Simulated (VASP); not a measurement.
Input of a VASP 6.6.1 run:

POSCAR

```
InP
1.0
   -0.0922424359      2.9501588280      2.9501588280
    2.9501588280     -0.0922424359      2.9501588280
    2.9501588280      2.9501588280     -0.0922424359
In P
1 1
Direct
   -0.0024041056     -0.0024041056     -0.0024041056
    0.2524041056      0.2524041056      0.2524041056
```

The input INCAR.step1:

```
SYSTEM = InP
ALGO = Normal ; EDIFF = 1E-4
ENCUT = 520 ; GGA = PE
GGA_COMPAT = .FALSE. ; ISMEAR = -1
LASPH = .TRUE. ; LCHARG = .FALSE.
LREAL = .FALSE. ; LSORBIT = .TRUE.
LWAVE = .TRUE. ; MAGMOM = 0 0 0 0 0 0
NBANDS = 30 ; NELM = 150
PREC = Accurate ; SIGMA = 0.02
```

The input INCAR.step2:

```
SYSTEM = InP
ALGO = Normal ; EDIFF = 1E-6
ENCUT = 520 ; GGA_COMPAT = .FALSE.
ISIF = 2 ; ISMEAR = -1
ISTART = 1 ; LASPH = .TRUE.
LCHARG = .TRUE. ; LMIXTAU = .TRUE.
LORBIT = 11 ; LORBMOM = .TRUE.
LREAL = .FALSE. ; LSORBIT = .TRUE.
LVHAR = .TRUE. ; LWAVE = .FALSE.
MAGMOM = 0 0 0 0 0 0 ; METAGGA = R2SCAN
NBANDS = 30 ; NELM = 150
PREC = Accurate ; SIGMA = 0.02
```

The input KPOINTS:

```
k-points
0
G
  8 8 8
  0 0 0
```

Potentials or basis: VASP PAW PBE potentials, release 64 (In_d, P).

The run is started by

```bash
$ cat potpaw_PBE.64/In_d/POTCAR potpaw_PBE.64/P/POTCAR > POTCAR
$ cp INCAR.step1 INCAR
$ mpirun -np 1 vasp_ncl > vasp.out
$ cp INCAR.step2 INCAR
$ mpirun -np 1 vasp_ncl > vasp.out
```

Problem. What does it give for the net moment?

Solution. 0.00 μB per cell.

Problem. Predict the pressure.

Solution. -2.8 GPa.

Moments on the atoms (μB; x, y, z):
```
In  0.00 0.00 0.00
P   0.00 0.00 0.00
```

Caveat: the cell differs from its parent crystal (epitaxial 111 strain +3.0%); the PAW data sets were made with another functional, which shifts forces and pressure a little.

Timing: the r2SCAN single point with spin-orbit coupling behind this (2 atoms in its input) needed 10 min of wall time on one MPI rank of Intel Xeon 6975P-C (Granite Rapids). The host was shared, so the time is rough.
